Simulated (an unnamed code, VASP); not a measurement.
## SnO in VASP and in the unnamed code

```xyz
4
Lattice="3.3325 0.0000 0.0000 0.0000 5.6360 0.0000 0.0000 0.0000 4.1936" Properties=species:S:1:pos:R:3 pbc="T T T"
Sn    0.0000    1.3070    2.1519
Sn    1.6662    4.3290    0.0551
O     0.0000    5.0231    3.0901
O     1.6662    0.6129    0.9933
```

Alike in both runs: task single point; functional LDA; k mesh 6 × 4 × 6; no spin polarisation.

|  | VASP | unnamed code |
| --- | --- | --- |
| version | VASP 6.6.1 | unnamed code |
| potentials or method | VASP PAW LDA potentials, release 64 (Sn_d, O), cutoff 520 eV | plane waves, PAW |
| occupations | gaussian, width 0.01 eV | fixed |
| valence electrons in the cell | 40 | 40 |

|  | VASP | unnamed code | unnamed code less VASP |
| --- | --- | --- | --- |
| pressure (GPa) | -3.8 | -4.1 | -0.30 |
| traceless stress, the component that is largest in VASP (GPa) | -0.74 | -0.77 | -0.035 |

LDA's correlation is that of Perdew and Zunger in VASP and of Perdew and Wang (1992) in the unnamed code.

Cost of the runs:

|  | VASP | unnamed code |
| --- | --- | --- |
| wall time | not given | 11 s |
| run on | 1 core | 1 thread |
| processor | Intel Xeon Platinum 8559C (Emerald Rapids) | Arm Neoverse V1 |
| launch command | `mpirun -np 1 vasp_std > vasp.out` | not recorded |

Each run was timed once on a host shared with other jobs, which can slow it. A run may also have computed things that aren't shown. The unnamed code was a development build.
